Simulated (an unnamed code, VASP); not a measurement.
# One calculation of ZnO2, two programs

```
Zn O
1.0
     4.82036    0.30071    0.30071
     0.30071    4.82036    0.30071
     0.30071    0.30071    4.82036
Zn O
4 8
Direct
  0.00000 0.50000 0.50000
  0.50000 0.50000 0.00000
  0.50000 0.00000 0.50000
  0.00000 0.00000 0.00000
  0.41241 0.08759 0.91241
  0.08759 0.91241 0.41241
  0.91241 0.41241 0.08759
  0.58759 0.58759 0.58759
  0.41241 0.41241 0.41241
  0.08759 0.58759 0.91241
  0.91241 0.08759 0.58759
  0.58759 0.91241 0.08759
```

Alike in both runs: task single point; functional LDA; k mesh 6 × 6 × 6; occupations gaussian, width 0.05 eV; no spin polarisation.

```csv
,VASP,unnamed code
version,VASP 6.6.1,unnamed code
potentials or method,"VASP PAW LDA potentials, release 64 (Zn, O)","scalar-relativistic, plane waves, PAW"
plane-wave cutoff (eV),600,520
valence electrons in the cell,96,96
```

|  | VASP | unnamed code | unnamed code less VASP |
| --- | --- | --- | --- |
| gap on the k mesh at the Fermi level (eV) | none | none | - |
| pressure (GPa) | 3.3 | 1.8 | -1.50 |
| traceless stress, the component that is largest in VASP (GPa) | -11.93 | -11.73 | +0.198 |
| rms of the force components (eV/Å) | 0.782 | 0.636 | -0.1465 |

The unnamed code warns that its potentials were made for another functional, while VASP's fit it. LDA's correlation is that of Perdew and Zunger in VASP and of Perdew and Wang (1992) in the unnamed code. Atom by atom the forces differ by 0.163 eV/Å (rms over components). A gap of «none» marks a metal or a gap that the smearing closes.

How long it took:

- unnamed code: 9.4 s of wall time on 4 threads of an Arm Neoverse V1, started by `dft run input.yaml --threads 4 --pin off --max-ram 8192MiB --backend cpu --events-out ev --progress --plain --runs-dir out`.

Each time is that of a single run on a shared host, so it is rough. A time includes anything else that the run computed. The unnamed code was a development build.
